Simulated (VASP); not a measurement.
# Si21H11F3 in VASP: single point with PBE

Aim: the single point of Si21H11F3 with PBE.

All numbers are computed with VASP 6.6.1; they aren't measurements. Logs are shortened: lines on timing, memory, paths and dates and some standing lists are left out, and cuts for length are marked.

## 1. The cell of the first run

The cell holds a slab with vacuum, 35 atoms: a = 7.679 Å, b = 7.679 Å, c = 21.554 Å, α = 90.00°, β = 90.00°, γ = 90.00°.

## 2. Single point, PBE

Input file INCAR:

```
SYSTEM = Si21H11F3
  PREC = Accurate
  ENCUT = 520
  EDIFF = 1E-6
  ISMEAR = -1
  SIGMA = 0.05
  LREAL = Auto
  LASPH = .TRUE.
  NELM = 120
  ALGO = Normal
  ISIF = 2
  LWAVE = .FALSE.
  LCHARG = .FALSE.
  GGA = PE
  NBANDS = 81
  GGA_COMPAT = .FALSE.
  NELMDL = -8
```

Input file KPOINTS:

```
Automatic mesh
0
G
  1 1 1
  0 0 0
```

Input file POSCAR:

```
Si21H11F3
1.0
    7.6791800000      0.0000000000      0.0000000000
    0.0000000000      7.6791800000      0.0000000000
    0.0000000000      0.0000000000     21.5543620000
H Si F
11 21 3
Direct
    0.4093926695      0.0000000000      0.0463943215
    0.0906086327      0.0000000000      0.0463943215
    0.9093939718      0.0000000000      0.0463943215
    0.5906099349      0.0000000000      0.0463943215
    0.4093926695      0.5000013022      0.0463943215
    0.0906086327      0.5000013022      0.0463943215
    0.9093939718      0.5000013022      0.0463943215
    0.5906099349      0.5000013022      0.0463943215
    0.7512260424      0.0314747147      0.3905427588
    0.2927656338      0.4959644129      0.3695539678
    0.7167562162      0.5099112145      0.3806700472
    0.2500006511      0.0000000000      0.0865486067
    0.7500019533      0.0000000000      0.0865486067
    0.2500006511      0.5000013022      0.0865486067
    0.7500019533      0.5000013022      0.0865486067
    0.2505606067      0.2458205173      0.1501552215
    0.7545206650      0.2543110072      0.1451863897
    0.2510033623      0.7516297313      0.1476916830
    0.7509786201      0.7476319086      0.1461513915
   -0.0074487120      0.2540896294      0.2050629010
    0.5115389924      0.2415882946      0.2023813092
   -0.0036201782      0.7632976438      0.2051371319
    0.5050148584      0.7582971098      0.2047798956
   -0.0169809797      0.0064329785      0.2697644217
    0.5195346378      0.0023960892      0.2706551927
   -0.0169940020      0.5055487695      0.2664657854
    0.5106274368      0.4955477017      0.2597850031
    0.2513679846      0.0975364557      0.2663312419
    0.7523850203      0.1032922786      0.3250525346
    0.2435025615      0.3991702239      0.2945389894
    0.7431783081      0.4057724913      0.3167618694
    0.5238710383      0.4766394329      0.4566732247
    0.3684247537      0.6012230473      0.4870011926
    0.4963290351      0.2641037194      0.4704894536
    0.7197643498      0.5444982407      0.4791466340
```

Potentials or basis: VASP PAW PBE potentials, release 64 (H, Si, F).

Run with:

```console
$ cat potpaw_PBE.64/H/POTCAR potpaw_PBE.64/Si/POTCAR potpaw_PBE.64/F/POTCAR > POTCAR
$ mpirun -np 1 vasp_gam > vasp.out
```

OUTCAR:

```text
SYSTEM = Si21H11F3
   PREC = Accurate
   ENCUT = 520
   EDIFF = 1E-6
   ISMEAR = -1
   LREAL = Auto
   LASPH = .TRUE.
   NELM = 120
   ISIF = 2
   GGA = PE
   NELMDL = -8

 ion  position               nearest neighbor table
   1  0.409  0.000  0.046-  12 1.50
   2  0.091  0.000  0.046-  12 1.50
   3  0.909  0.000  0.046-  13 1.50
   4  0.591  0.000  0.046-  13 1.50
   5  0.409  0.500  0.046-  14 1.50
   6  0.091  0.500  0.046-  14 1.50
   7  0.909  0.500  0.046-  15 1.50
   8  0.591  0.500  0.046-  15 1.50
   9  0.751  0.031  0.391-  29 1.52
  10  0.293  0.496  0.370-  30 1.82
  11  0.717  0.510  0.381-  31 1.61
  12  0.250  0.000  0.087-   1 1.50   2 1.50  18 2.32  16 2.33
  13  0.750  0.000  0.087-   4 1.50   3 1.50  19 2.33  17 2.33
  14  0.250  0.500  0.087-   5 1.50   6 1.50  18 2.34  16 2.39
  15  0.750  0.500  0.087-   8 1.50   7 1.50  17 2.27  19 2.29
  16  0.251  0.246  0.150-  21 2.30  20 2.31  12 2.33  14 2.39  28 2.75
  17  0.755  0.254  0.145-  20 2.24  21 2.24  15 2.27  13 2.33
  18  0.251  0.752  0.148-  23 2.31  22 2.32  12 2.32  14 2.34
  19  0.751  0.748  0.146-  23 2.27  22 2.28  15 2.29  13 2.33
  20  0.993  0.254  0.205-  17 2.24  16 2.31  26 2.34  24 2.36  28 2.67  30 2.95
  21  0.512  0.242  0.202-  17 2.24  16 2.30  27 2.31  25 2.35  28 2.67  30 3.11
  22  0.996  0.763  0.205-  19 2.28  18 2.32  24 2.33  26 2.38
  23  0.505  0.758  0.205-  19 2.27  18 2.31  27 2.34  25 2.35
  24  0.983  0.006  0.270-  28 2.18  29 2.26  22 2.33  20 2.36
  25  0.520  0.002  0.271-  28 2.19  29 2.27  23 2.35  21 2.35
  26  0.983  0.506  0.266-  30 2.24  31 2.27  20 2.34  22 2.38
  27  0.511  0.496  0.260-  31 2.27  30 2.31  21 2.31  23 2.34
  28  0.251  0.098  0.266-  24 2.18  25 2.19  30 2.40  21 2.67  20 2.67  16 2.75
  29  0.752  0.103  0.325-   9 1.52  24 2.26  25 2.27  31 2.33
  30  0.244  0.399  0.295-  10 1.82  26 2.24  27 2.31  28 2.40  20 2.95  21 3.11
  31  0.743  0.406  0.317-  11 1.61  26 2.27  27 2.27  29 2.33
  32  0.524  0.477  0.457-  33 1.66  35 1.66  34 1.67
  33  0.368  0.601  0.487-  32 1.66
  34  0.496  0.264  0.470-  32 1.67
  35  0.720  0.544  0.479-  32 1.66

  LATTYP: Found a simple tetragonal cell.
 ALAT       =     7.6791800000
 C/A-ratio  =     2.8068572426

  Lattice vectors:

 A1 = (   7.6791800000,   0.0000000000,   0.0000000000)
 A2 = (   0.0000000000,   7.6791800000,   0.0000000000)
 A3 = (   0.0000000000,   0.0000000000,  21.5543620000)

Analysis of symmetry for initial positions (statically):
=====================================================================
 Subroutine PRICEL returns:
 Original cell was already a primitive cell.

 Routine SETGRP: Setting up the symmetry group for a
 simple tetragonal supercell.

 Subroutine GETGRP returns: Found  1 space group operations
 (whereof  1 operations were pure point group operations)
 out of a pool of 16 trial point group operations.

The static configuration has the point symmetry C_1 .

Analysis of symmetry for dynamics (positions and initial velocities):
=====================================================================
 Subroutine PRICEL returns:
 Original cell was already a primitive cell.

 Routine SETGRP: Setting up the symmetry group for a
 simple tetragonal supercell.

 Subroutine GETGRP returns: Found  1 space group operations
 (whereof  1 operations were pure point group operations)
 out of a pool of 16 trial point group operations.

The dynamic configuration has the point symmetry C_1 .

 Subroutine INISYM returns: Found  1 space group operations
 (whereof  1 operations are pure point group operations),
 and found     1 'primitive' translations

----------------------------------------------------------------------------------------

                                     Primitive cell

  volume of cell :    1271.0565

  direct lattice vectors                    reciprocal lattice vectors
     7.679180000  0.000000000  0.000000000     0.130222237  0.000000000  0.000000000
     0.000000000  7.679180000  0.000000000     0.000000000  0.130222237  0.000000000
     0.000000000  0.000000000 21.554362000     0.000000000  0.000000000  0.046394321

  length of vectors
     7.679180000  7.679180000 21.554362000     0.130222237  0.130222237  0.046394321

  position of ions in fractional coordinates (direct lattice)
     0.409392670  0.000000000  0.046394322
     0.090608633  0.000000000  0.046394322
     0.909393972  0.000000000  0.046394322
     0.590609935  0.000000000  0.046394322
     0.409392670  0.500001302  0.046394322
     0.090608633  0.500001302  0.046394322
[... 27 lines left out ...]
     0.496329035  0.264103719  0.470489454
     0.719764350  0.544498241  0.479146634

  ion indices of the primitive-cell ions
   primitive index   ion index
                 1           1
                 2           2
                 3           3
                 4           4
                 5           5
                 6           6
[... 27 lines left out ...]
                34          34
                35          35

----------------------------------------------------------------------------------------

 KPOINTS: Automatic mesh

Automatic generation of k-mesh.
 Grid dimensions read from file:
 generate k-points for:    1    1    1

 Generating k-lattice:

  Cartesian coordinates                     Fractional coordinates (reciprocal lattice)
     0.130222237  0.000000000  0.000000000     1.000000000  0.000000000  0.000000000
     0.000000000  0.130222237  0.000000000     0.000000000  1.000000000  0.000000000
     0.000000000  0.000000000  0.046394321     0.000000000  0.000000000  1.000000000

  Length of vectors
     0.130222237  0.130222237  0.046394321

  Shift w.r.t. Gamma in fractional coordinates (k-lattice)
     0.000000000  0.000000000  0.000000000

 Subroutine IBZKPT returns following result:
 ===========================================

 Found      1 irreducible k-points:

 Following reciprocal coordinates:
            Coordinates               Weight
  0.000000  0.000000  0.000000      1.000000
   k-points           NKPTS =      1   k-points in BZ     NKDIM =      1   number of bands    NBANDS=     81
   number of dos      NEDOS =    301   number of ions     NIONS =     35
   total plane-waves  NPLWV = 576000
   dimension x,y,z NGX =    60 NGY =   60 NGZ =  160
   dimension x,y,z NGXF=   120 NGYF=  120 NGZF=  320
   ions per type =              11  21   3
   NGX,Y,Z   is equivalent  to a cutoff of  12.99, 12.99, 12.34 a.u.
   NGXF,Y,Z  is equivalent  to a cutoff of  25.98, 25.98, 24.68 a.u.
 SYSTEM =  Si21H11F3
   PREC   = accura    normal or accurate (medium, high low for compatibility)
   ISTART =      0    job   : 0-new  1-cont  2-samecut
   ICHARG =      2    charge: 1-file 2-atom 10-const
   ISPIN  =      1    spin polarized calculation?
   LNONCOLLINEAR =      F non collinear calculations
   LSORBIT =      F    spin-orbit coupling
   LASPH  =      T    aspherical Exc in radial PAW
   ENCUT  =  520.0 eV  38.22 Ry    6.18 a.u.  14.28 14.28 40.08*2*pi/ulx,y,z
   NELM   =    120;   NELMIN=  2; NELMDL= -8     # of ELM steps
   EDIFF  = 0.1E-05   stopping-criterion for ELM
   LREAL  =      T    real-space projection
   EDIFFG = 0.1E-04   stopping-criterion for IOM
   NSW    =      0    number of steps for IOM
   IBRION =     -1    ionic relax: 0-MD 1-quasi-New 2-CG
   NFREE  =      0    steps in history (QN), initial steepest desc. (CG)
   ISIF   =      2    stress and relaxation
   ISYM   =      2    0-nonsym 1-usesym 2-fastsym
   POTIM  = 0.5000    time-step for ionic-motion
   TEBEG  =    0.0;   TEEND  =   0.0 temperature during run
   PSTRESS=    0.0 pullay stress
   NELECT =     116.0000    total number of electrons
   NUPDOWN=      -1.0000    fix difference up-down
   EMIN   =  10.00;   EMAX   =-10.00  energy-range for DOS
   EFERMI =   0.00;   METHOD = LEGACY
   ISMEAR =    -1;   SIGMA  =   0.05  broadening in eV -4-tet -1-fermi 0-gaus
   EFERMI_NEDOS =   21; number of points for ismear=-14 and -15
   IALGO  =     38    algorithm
   IMIX   =      4    mixing-type and parameters
     AMIX     =   0.40;   BMIX     =  1.00
     AMIX_MAG =   1.60;   BMIX_MAG =  1.00
  volume/ion in A,a.u.               =      36.32       245.07
  Fermi-wavevector in a.u.,A,eV,Ry     =   0.737065  1.392851  7.391569  0.543265
  Thomas-Fermi vector in A             =   1.830656
   LORBIT       =      0    0 simple, 1 ext, 2 COOP (PROOUT), +10 PAW based schemes
   GGA     = PE    functional components
   LHFCALC =     F    Hartree Fock is set to
   AEXX    =    0.0000 exact exchange contribution
   IVDW    =     0    specifies the selected vdW correction
   LEPSILON=     F    determine dielectric tensor
   LRPA    =     F    only Hartree local field effects (RPA)
 non-spin polarized calculation
  energy-cutoff  :      520.00
  volume of cell :     1271.06
 maximum number of plane-waves:     17113
 NGX is ok and might be reduce to    60
   NGX = 29   NGY = 29   NGZ = 81

 number of electron     115.9999999 magnetization

 Free energy of the ion-electron system (eV)
  ---------------------------------------------------
  ext. energy  EPLUGINS =         0.00000000
  ---------------------------------------------------
  free energy    TOTEN  =      -153.42620372 eV

  energy without entropy =     -153.42007253  energy(sigma->0) =     -153.42313812

 E-fermi :  -1.1221     XC(G=0):  -4.2931

 val. band max:       -1.3890303818   @ k =   0.0000   0.0000   0.0000
 cond. band min:      -0.8556243139   @ k =   0.0000   0.0000   0.0000
 fundamental gap:      0.5334060679
 Fermi energy:        -1.1221078303

 k-point     1 :       0.0000    0.0000    0.0000
  band No.  band energies     occupation
      1     -26.5856      2.00000
      2     -26.1383      2.00000
      3     -26.0956      2.00000
      4     -13.3103      2.00000
      5     -11.7642      2.00000
      6     -11.2509      2.00000
[... 62 lines left out ...]
     69       1.4225      0.00000
     70       1.5575      0.00000
 [bands above 70 left out]

------------------------ aborting loop because EDIFF is reached ----------------------------------------

  FORCE on cell =-STRESS in cart. coord.  units (eV):
  Direction    XX          YY          ZZ          XY          YZ          ZX
  --------------------------------------------------------------------------------------
  -------------------------------------------------------------------------------------
  Total       51.6352572     10.6440024      3.8165499      0.2187464     -0.5540906     -0.0950159
  in kB       65.0866710     13.4168536      4.8107929      0.2757317     -0.6984359     -0.1197683
  external PRESSURE =      27.7714392 kB  Pullay stress =       0.0000000 kB

 VOLUME and BASIS-vectors are now :
 -----------------------------------------------------------------------------
  energy-cutoff  :      520.00
  volume of cell :     1271.06
      direct lattice vectors                 reciprocal lattice vectors
     7.679180000  0.000000000  0.000000000     0.130222237  0.000000000  0.000000000
     0.000000000  7.679180000  0.000000000     0.000000000  0.130222237  0.000000000
     0.000000000  0.000000000 21.554362000     0.000000000  0.000000000  0.046394321

 POSITION                                       TOTAL-FORCE (eV/Angst)
 -----------------------------------------------------------------------------------
      3.14380      0.00000      1.00000        -0.936838      0.045803      0.126340
      0.69580      0.00000      1.00000         0.892096     -0.019746      0.078487
      6.98340      0.00000      1.00000        -0.942090     -0.046433     -0.007153
      4.53540      0.00000      1.00000         0.951445      0.024190      0.076188
      3.14380      3.83960      1.00000        -0.838145      0.026794      0.126816
      0.69580      3.83960      1.00000         0.825490      0.017913      0.140094
[... 27 lines left out ...]
      3.81140      2.02810     10.14110         0.282886      1.728794      0.128890
      5.52720      4.18130     10.32770        -1.362087     -0.447586      0.605804
 -----------------------------------------------------------------------------------
    total drift:                                0.004234     -0.001048      0.026134

  FREE ENERGIE OF THE ION-ELECTRON SYSTEM (eV)
  ---------------------------------------------------
  free  energy   TOTEN  =      -153.4262037193 eV

  energy  without entropy=     -153.4200725293  energy(sigma->0) =     -153.42313812
```

Wall time 7.4 min (1 thread of Intel Xeon 8481C, shared host); peak memory 1.1 GiB.

Results:

```
Free energy   : -153.4262 eV
Largest force : 1.846 eV/Å
```

Forces on the atoms (eV/Å):
```
H   -0.937  0.046  0.126
H    0.892 -0.020  0.078
H   -0.942 -0.046 -0.007
H    0.951  0.024  0.076
H   -0.838  0.027  0.127
H    0.825  0.018  0.140
H   -0.929  0.023 -0.019
H    0.924  0.016  0.008
H    0.019  0.268 -0.149
H    0.358 -0.994 -0.628
H   -0.500 -0.534 -0.256
Si  -0.124  0.072 -0.182
Si   0.160  0.079 -0.584
Si   0.041 -0.254  0.227
Si   0.014  0.120 -0.837
Si   0.181  0.137 -0.158
Si  -0.136 -0.580 -0.345
Si  -0.013  0.123 -0.044
Si  -0.052  0.296 -0.520
Si  -0.107 -0.196 -0.059
Si  -0.009  0.042 -0.315
Si  -0.186 -0.463  1.007
Si   0.186 -0.223  0.892
Si   0.068 -0.223 -0.580
Si  -0.061 -0.448 -0.476
Si   0.581  0.588 -0.438
Si  -0.831  0.144 -0.445
Si   0.043  0.687  0.573
Si  -0.167 -0.255  0.896
Si   0.959  0.649  1.438
Si  -0.317  0.567  0.430
Si  -0.267  0.007 -0.691
F    1.291 -0.978 -0.017
F    0.283  1.729  0.129
F   -1.362 -0.448  0.606
```

Levels at points of the mesh, in eV from the Fermi level:
```csv
k point,band 55,band 56,band 57,band 58,band 59,band 60,band 61,band 62
"(0.00, 0.00, 0.00)",-0.90,-0.87,-0.50,-0.27,0.27,1.07,1.33,1.40
```

Caveat: the k points lie up to 0.82 Å⁻¹ apart, too coarse for converged energies, forces and pressures; there is no dipole correction, which matters where the two faces differ.
